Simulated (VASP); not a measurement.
Here is a VASP 6.6.1 calculation.

INCAR

```
PREC = Accurate
ENCUT = 500
EDIFF = 1E-6
ISMEAR = 0
SIGMA = 0.2
LREAL = False
LASPH = True
NELM = 120
ALGO = Normal
ISIF = 2
LWAVE = False
LCHARG = False
GGA = PE
NBANDS = 22
GGA_COMPAT = False
```

File KPOINTS:

```
Automatic mesh
0
Gamma
  5 5 3
```

File POSCAR:

```
BP2
1.0
    1.5196906187     -3.6045132553      0.0000000000
    1.5196906187      3.6045132553      0.0000000000
    0.0000000000      0.0000000000      6.6683288775
B P
2 4
Direct
    0.4327956292      0.5672043708      0.2500000000
    0.5672043708      0.4327956292      0.7500000000
    0.7437758648      0.2562241352      0.2500000000
    0.2562241352      0.7437758648      0.7500000000
    0.0000000000      0.0000000000      0.0000000000
    0.0000000000      0.0000000000      0.5000000000
```

Potentials or basis: VASP PAW PBE potentials, release 64 (B, P).

Launch:

```sh
$ cat potpaw_PBE.64/B/POTCAR potpaw_PBE.64/P/POTCAR > POTCAR
$ mpirun -np 1 vasp_std > vasp.out
```

**Question.** Predict the band gap on the k mesh.

**Answer.** Zero (bands 13 and 14 overlap by 3.42 eV).

**Question.** Estimate the largest force.

**Answer.** 0.015 eV/Å.

Forces in eV/Å, atoms in the order of the input:
```
B    0.000  0.008  0.000
B    0.000 -0.008  0.000
P    0.000 -0.015  0.000
P    0.000  0.015  0.000
P    0.000  0.000  0.000
P    0.000  0.000  0.000
```

Caveat: the k points lie up to 0.45 Å⁻¹ apart, too coarse for converged energies and pressures of a metal.

Timing: the PBE single point behind this (6 atoms in its input) took 17 s of wall time on one MPI rank of Intel Xeon 8481C. The host was shared with other jobs.
